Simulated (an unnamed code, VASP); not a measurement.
# C26N: VASP beside the unnamed code

```
N C
1.0
     4.93307   -4.27216    0.00000
    -6.16633   -2.13608    0.00000
     0.00000    0.00000   -8.46545
N C
1 26
Direct
  0.77629 0.80616 0.75000
  0.14228 0.71446 0.75000
  0.72622 0.57944 0.75000
  0.29592 0.44851 0.75000
  0.84434 0.26542 0.75000
  0.42591 0.14495 0.75000
  0.99835 0.99294 0.75000
  0.57130 0.85674 0.25000
  0.14276 0.71390 0.25000
  0.71413 0.57103 0.25000
  0.28563 0.42821 0.25000
  0.85701 0.28529 0.25000
  0.42844 0.14241 0.25000
  0.99983 0.99961 0.25000
  0.34312 0.69415 0.75000
  0.90304 0.51375 0.75000
  0.48079 0.38956 0.75000
  0.04815 0.24042 0.75000
  0.59308 0.07264 0.75000
  0.18628 0.95271 0.75000
  0.52368 0.61870 0.25000
  0.09511 0.47579 0.25000
  0.66652 0.33293 0.25000
  0.23797 0.19009 0.25000
  0.80934 0.04719 0.25000
  0.38085 0.90435 0.25000
  0.95224 0.76151 0.25000
```

Change from the starting cell: N after trading places with the vacancy, charge +0, atoms relaxed.

Alike in both runs: functional PBE; k mesh 4 × 4 × 3; occupations gaussian, width 0.1 eV; no spin polarisation.

The unnamed code relaxed the structure, and its values are those at the end. VASP's run is a single point on that final structure, the one shown.

|  | VASP | unnamed code |
| --- | --- | --- |
| version | VASP 6.6.1 | unnamed code |
| potentials or method | VASP PAW PBE potentials, release 64 (N, C) | scalar-relativistic, plane waves, PAW |
| plane-wave cutoff (eV) | 520 | 420 |
| valence electrons in the cell | 109 | 109 |

The unnamed code gave:

* gap on the k mesh at the Fermi level (eV): none
* rms of the force components (eV/Å): 0.002

Problem. Estimate VASP's values.

Solution. gap on the k mesh at the Fermi level (eV): none; rms of the force components (eV/Å): 0.013.

A gap of «none» marks a metal or a gap that the smearing closes.

Run times:

- unnamed code: 107 s of wall time on 4 threads of an Arm Neoverse V1, started by `dft run input.yaml --threads 4 --pin off --max-ram 8192MiB --backend cpu --events-out ev --progress --plain --runs-dir out`.

Each run was timed once on a host shared with other jobs, which can slow it. The unnamed code's time covers its whole relaxation, of 7 steps. The unnamed code was a development build.
